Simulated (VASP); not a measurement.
A run of VASP 6.6.1 is set up as follows.

File INCAR:

```
SYSTEM = TePb
PREC     = Accurate       ! precision mode
ENCUT    = 520            ! plane-wave cutoff, eV
EDIFF    = 1E-6           ! SCF threshold, eV
ISMEAR   = -1             ! smearing method
SIGMA    = 0.05           ! smearing width, eV
LREAL    = .False.        ! projectors in reciprocal space
LASPH    = .True.         ! aspherical terms in the spheres
NELM     = 150            ! most SCF steps
ALGO     = Normal         ! electronic algorithm
ISIF     = 2              ! what is computed and relaxed
LWAVE    = .False.        ! write WAVECAR
LCHARG   = .True.         ! write CHGCAR
LNONCOLLINEAR= .True.         ! non-collinear magnetism
MAGMOM   = 0 0 0 0 0 0    ! initial moments
LORBIT   = 11             ! projections on sites
LSORBIT  = .True.         ! spin-orbit coupling
GGA_COMPAT= .False.      
LORBMOM  = .True.       
GGA      = PS             ! functional
LVHAR    = .True.       
NBANDS   = 32             ! bands
```

Contents of KPOINTS:

```
Automatic mesh
0
Gamma
  5 5 5
  0 0 0
```

Contents of POSCAR:

```
TePb
1.0
    4.0022870000      0.0000000000      0.0000000000
    0.0000000000      4.0022870000      0.0000000000
    0.0000000000      0.0000000000      4.0022870000
Pb Te
1 1
Direct
    0.0000000000      0.0000000000      0.0000000000
    0.5000000000      0.5000000000      0.5000000000
```

Potentials or basis: VASP PAW PBE potentials, release 64 (Pb_d, Te).

Launch:

```bash
$ cat potpaw_PBE.64/Pb_d/POTCAR potpaw_PBE.64/Te/POTCAR > POTCAR
$ mpirun -np 1 vasp_ncl > vasp.out
```

Q: Predict the net moment.

A: 0.00 μB per cell.

Q: What does it give for the pressure?

A: -2.6 GPa.

Moments on the atoms (μB; x, y, z):
```
Pb  0.00 0.00 0.00
Te  0.00 0.00 0.00
```

Caveat: the PAW data sets were made with another functional, which shifts forces and pressure a little.

The PBEsol single point with spin-orbit coupling behind this (2 atoms in its input) needed 21 s of wall time on one MPI rank of Intel Xeon 6975P-C (Granite Rapids). The host was shared, so the time is rough.
